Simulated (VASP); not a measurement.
# C (Imma) in VASP: further runs, part 2 of 2

VASP 6.6.1. The steps go on from the part before.

## Step 3: Single point, r2SCAN (strain +0.0750 x Voigt [0, 0, 0, 1, 0, 0])

Input file POSCAR:

```
C
1.0
    0.0000000000      1.8502775000      1.8502775000
    1.7834000000      0.0668775000      1.7834000000
    1.7834000000      1.7834000000      0.0668775000
C
2
Direct
    0.5000000000      0.5000000000      0.5000000000
    0.7500000000      0.7500000000      0.7500000000
```

Input file INCAR.step1:

```
  ALGO = Normal
  EDIFF = 1E-5
  ENCUT = 1430
  GGA = PE
  GGA_COMPAT = False
  ISMEAR = 0
  LASPH = True
  LCHARG = False
  LREAL = False
  LWAVE = True
  NBANDS = 11
  NELM = 120
  PREC = Accurate
  SIGMA = 0.05
```

Input file INCAR.step2:

```
  ALGO = Normal
  EDIFF = 1E-6
  ENCUT = 1430
  GGA_COMPAT = False
  ISIF = 2
  ISMEAR = 0
  ISTART = 1
  LASPH = True
  LCHARG = False
  LMIXTAU = True
  LREAL = False
  LWAVE = False
  METAGGA = R2SCAN
  NBANDS = 11
  NELM = 120
  PREC = Accurate
  SIGMA = 0.05
```

Input file KPOINTS:

```
k-points
0
Gamma
  12 12 12
```

Potentials or basis: VASP PAW PBE potentials, release 64 (C_h).

Started as:

```
cat potpaw_PBE.64/C_h/POTCAR > POTCAR
cp INCAR.step1 INCAR
mpirun -np 1 vasp_std > vasp.out
cp INCAR.step2 INCAR
mpirun -np 1 vasp_std > vasp.out
```

OUTCAR:

```text
EDIFF = 1E-6
   ENCUT = 1430
   ISIF = 2
   ISMEAR = 0
   ISTART = 1
   LASPH = True
   LREAL = False
   METAGGA = R2SCAN
   NELM = 120
   PREC = Accurate

 ion  position               nearest neighbor table
   1  0.500  0.500  0.500-   2 1.51   2 1.51
   2  0.750  0.750  0.750-   1 1.51   1 1.51

  LATTYP: Found a body centered orthorhombic cell.
 ALAT       =     2.4275293996
 B/A-ratio  =     1.0779220779
 C/A-ratio  =     1.4693127921

  Lattice vectors:

 A1 = (  -1.7834000000,   1.7834000000,   0.0668775000)
 A2 = (  -1.7834000000,  -1.7834000000,  -0.0668775000)
 A3 = (   1.7834000000,   0.0668775000,   1.7834000000)

Analysis of symmetry for initial positions (statically):
=====================================================================
 Subroutine PRICEL returns:
 Original cell was already a primitive cell.

 Routine SETGRP: Setting up the symmetry group for a
 body centered orthorhombic supercell.

 Subroutine GETGRP returns: Found  8 space group operations
 (whereof  4 operations were pure point group operations)
 out of a pool of  8 trial point group operations.

The static configuration has the point symmetry C_2v.
 The point group associated with its full space group is D_2h.

Analysis of symmetry for dynamics (positions and initial velocities):
=====================================================================
 Subroutine PRICEL returns:
 Original cell was already a primitive cell.

 Routine SETGRP: Setting up the symmetry group for a
 body centered orthorhombic supercell.

 Subroutine GETGRP returns: Found  8 space group operations
 (whereof  4 operations were pure point group operations)
 out of a pool of  8 trial point group operations.

The dynamic configuration has the point symmetry C_2v.
 The point group associated with its full space group is D_2h.

 Subroutine INISYM returns: Found  8 space group operations
 (whereof  4 operations are pure point group operations),
 and found     1 'primitive' translations

----------------------------------------------------------------------------------------

                                     Primitive cell

  volume of cell :      11.3283

  direct lattice vectors                    reciprocal lattice vectors
     0.000000000  1.850277500  1.850277500    -0.280363351  0.270229736  0.270229736
     1.783400000  0.066877500  1.783400000     0.280363351 -0.291286598  0.291286598
     1.783400000  1.783400000  0.066877500     0.280363351  0.291286598 -0.291286598

  length of vectors
     2.616687535  2.522994990  2.522994990     0.473974502  0.498296471  0.498296471

  position of ions in fractional coordinates (direct lattice)
     0.500000000  0.500000000  0.500000000
     0.750000000  0.750000000  0.750000000

  ion indices of the primitive-cell ions
   primitive index   ion index
                 1           1
                 2           2

----------------------------------------------------------------------------------------

 KPOINTS: k-points

Automatic generation of k-mesh.
 Grid dimensions read from file:
 generate k-points for:   12   12   12

 Generating k-lattice:

  Cartesian coordinates                     Fractional coordinates (reciprocal lattice)
[... 39 lines left out ...]
  0.250000  0.166667  0.000000      8.000000
  0.333333  0.166667 -0.000000      8.000000
 [... further k-points ...]
   k-points           NKPTS =    280   k-points in BZ     NKDIM =    280   number of bands    NBANDS=     11
   number of dos      NEDOS =    301   number of ions     NIONS =      2
   total plane-waves  NPLWV =  32768
   dimension x,y,z NGX =    32 NGY =   32 NGZ =   32
   dimension x,y,z NGXF=    64 NGYF=   64 NGZF=   64
   ions per type =               2
   NGX,Y,Z   is equivalent  to a cutoff of  20.33, 21.09, 21.09 a.u.
   NGXF,Y,Z  is equivalent  to a cutoff of  40.66, 42.17, 42.17 a.u.
 SYSTEM =  unknown system
   PREC   = accura    normal or accurate (medium, high low for compatibility)
   ISTART =      1    job   : 0-new  1-cont  2-samecut
   ICHARG =      0    charge: 1-file 2-atom 10-const
   ISPIN  =      1    spin polarized calculation?
   LNONCOLLINEAR =      F non collinear calculations
   LSORBIT =      F    spin-orbit coupling
   LASPH  =      T    aspherical Exc in radial PAW
   ENCUT  = 1430.0 eV 105.10 Ry   10.25 a.u.   8.07  7.78  7.78*2*pi/ulx,y,z
   NELM   =    120;   NELMIN=  2; NELMDL=  0     # of ELM steps
   EDIFF  = 0.1E-05   stopping-criterion for ELM
   LREAL  =      F    real-space projection
   EDIFFG = 0.1E-04   stopping-criterion for IOM
   NSW    =      0    number of steps for IOM
   IBRION =     -1    ionic relax: 0-MD 1-quasi-New 2-CG
   NFREE  =      0    steps in history (QN), initial steepest desc. (CG)
   ISIF   =      2    stress and relaxation
   ISYM   =      2    0-nonsym 1-usesym 2-fastsym
   POTIM  = 0.5000    time-step for ionic-motion
   TEBEG  =    0.0;   TEEND  =   0.0 temperature during run
   PSTRESS=    0.0 pullay stress
   NELECT =       8.0000    total number of electrons
   NUPDOWN=      -1.0000    fix difference up-down
   EMIN   =  10.00;   EMAX   =-10.00  energy-range for DOS
   EFERMI =   0.00;   METHOD = LEGACY
   ISMEAR =     0;   SIGMA  =   0.05  broadening in eV -4-tet -1-fermi 0-gaus
   EFERMI_NEDOS =   21; number of points for ismear=-14 and -15
   IALGO  =     38    algorithm
   IMIX   =      4    mixing-type and parameters
     AMIX     =   0.40;   BMIX     =  1.00
     AMIX_MAG =   1.60;   BMIX_MAG =  1.00
  volume/ion in A,a.u.               =       5.66        38.22
  Fermi-wavevector in a.u.,A,eV,Ry     =   1.457862  2.754960 28.917305  2.125362
  Thomas-Fermi vector in A             =   2.574614
   LORBIT       =      0    0 simple, 1 ext, 2 COOP (PROOUT), +10 PAW based schemes
   METAGGA = R2SCAN    functional components
   LHFCALC =     F    Hartree Fock is set to
   AEXX    =    0.0000 exact exchange contribution
   IVDW    =     0    specifies the selected vdW correction
   LEPSILON=     F    determine dielectric tensor
   LRPA    =     F    only Hartree local field effects (RPA)
 non-spin polarized calculation
 Gauss-broadening in eV      SIGMA  =   0.05
  energy-cutoff  :     1430.00
  volume of cell :       11.33
 maximum number of plane-waves:      1411
   NGX = 17   NGY = 15   NGZ = 15

 number of electron       8.0000000 magnetization

 Free energy of the ion-electron system (eV)
  ---------------------------------------------------
  ext. energy  EPLUGINS =         0.00000000
  ---------------------------------------------------
  free energy    TOTEN  =       -19.60607957 eV

  energy without entropy =      -19.60607957  energy(sigma->0) =      -19.60607957

 E-fermi :  11.3395     XC(G=0): -14.2751

 val. band max:       10.9661441139   @ k =   0.0000   0.0000   0.0000
 cond. band min:      14.5076980684   @ k =   0.0000   0.5000   0.5000
 fundamental gap:      3.5415539544
 Fermi energy:        11.3394924236

 k-point     1 :       0.0000    0.0000    0.0000
  band No.  band energies     occupation
      1     -11.7790      2.00000
      2      10.8193      2.00000
      3      10.9494      2.00000
      4      10.9661      2.00000
      5      15.6656      0.00000
      6      16.4793      0.00000
      7      18.0137      0.00000
      8      25.2343      0.00000
      9      31.4485      0.00000
     10      38.3014      0.00000
     11      38.4658      0.00000
[... 309 lines left out ...]
 k-point    24 :       0.3333    0.1667   -0.0000
  band No.  band energies     occupation
      1      -9.0098      2.00000
      2       3.1195      2.00000
      3       7.0042      2.00000
      4       7.2835      2.00000
      5      17.4687      0.00000
      6      22.1595      0.00000
      7      22.9013      0.00000
      8      24.1155      0.00000
      9      32.5515      0.00000
     10      33.8184      0.00000
     11      39.2171      0.00000

 [... further k-points ...]

------------------------ aborting loop because EDIFF is reached ----------------------------------------

  FORCE on cell =-STRESS in cart. coord.  units (eV):
  Direction    XX          YY          ZZ          XY          YZ          ZX
  --------------------------------------------------------------------------------------
  -------------------------------------------------------------------------------------
  Total       -0.1733249      0.0852380      0.0852380      0.0000000     -3.0978103      0.0000000
  in kB      -24.5135660     12.0553195     12.0553195      0.0000000   -438.1272659      0.0000000
  external PRESSURE =      -0.1343090 kB  Pullay stress =       0.0000000 kB

 VOLUME and BASIS-vectors are now :
 -----------------------------------------------------------------------------
  energy-cutoff  :     1430.00
  volume of cell :       11.33
      direct lattice vectors                 reciprocal lattice vectors
     0.000000000  1.850277500  1.850277500    -0.280363351  0.270229736  0.270229736
     1.783400000  0.066877500  1.783400000     0.280363351 -0.291286598  0.291286598
     1.783400000  1.783400000  0.066877500     0.280363351  0.291286598 -0.291286598

 POSITION                                       TOTAL-FORCE (eV/Angst)
 -----------------------------------------------------------------------------------
      1.78340      1.85028      1.85028         0.140709      0.000000      0.000000
      2.67510      2.77542      2.77542        -0.140709     -0.000000     -0.000000
 -----------------------------------------------------------------------------------
    total drift:                               -0.000000     -0.000000      0.000000

  FREE ENERGIE OF THE ION-ELECTRON SYSTEM (eV)
  ---------------------------------------------------
  free  energy   TOTEN  =       -19.6060795742 eV

  energy  without entropy=      -19.6060795742  energy(sigma->0) =      -19.60607957
```

It took 5.6 min on 1 thread of AMD EPYC 7R13 (Zen 3), shared host; peak memory 0.23 GiB.

What came out:

```
Free energy            : -19.6061 eV
Pressure               : 0.0 GPa
Largest force          : 0.141 eV/Å
Band gap on the k mesh : 3.54 eV (least direct gap 4.70 eV)
```

Forces in eV/Å, atoms in the order of the input:
```
C    0.141  0.000  0.000
C   -0.141  0.000  0.000
```

Caveat: the cell differs from its parent crystal (strain +0.0750 x Voigt [0, 0, 0, 1, 0, 0]); the PAW data sets were made with another functional, which shifts forces and pressure a little.
